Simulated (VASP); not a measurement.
Input of a VASP 6.6.1 run:

File INCAR:

```
SYSTEM = BiTe
PREC = Accurate
ENCUT = 520
EDIFF = 1E-6
ISMEAR = 0
SIGMA = 0.05
LREAL = .False.
LASPH = .True.
NELM = 100
ALGO = Normal
ISIF = 2
LWAVE = .False.
LCHARG = .False.
GGA = PE
NBANDS = 29
```

The input KPOINTS:

```
regular mesh
0
Gamma
  8 8 6
  0 0 0
```

The input POSCAR:

```
BiTe
1.0
    4.1542796446      0.0000000000      0.0000000000
   -2.0771398223      3.5977117067      0.0000000000
    0.0000000000      0.0000000000      8.7059839202
Bi Te
2 2
Direct
    0.3333333333      0.6666666667      0.2500000000
    0.6666666667      0.3333333333      0.7500000000
    0.0000000000      0.0000000000      0.0000000000
    0.0000000000      0.0000000000      0.5000000000
```

Potentials or basis: VASP PAW PBE potentials, release 64 (Bi_d, Te).

Command:

```bash
$ cat potpaw_PBE.64/Bi_d/POTCAR potpaw_PBE.64/Te/POTCAR > POTCAR
$ mpirun -np 1 vasp_std > vasp.out
```

Question: What does it give for the pressure?

Answer: 0.9 GPa.

Question: What does it give for the band gap on the k mesh?

Answer: Zero (bands 21 and 22 overlap by 2.71 eV).

Caveat: spin-orbit coupling is left out, which moves the levels of the heavy elements.

Cost: the PBE single point behind this (4 atoms in its input) took 2.1 min of wall time on one MPI rank of Intel Xeon Platinum 8559C (Emerald Rapids). The host was shared with other jobs, which can slow a run.
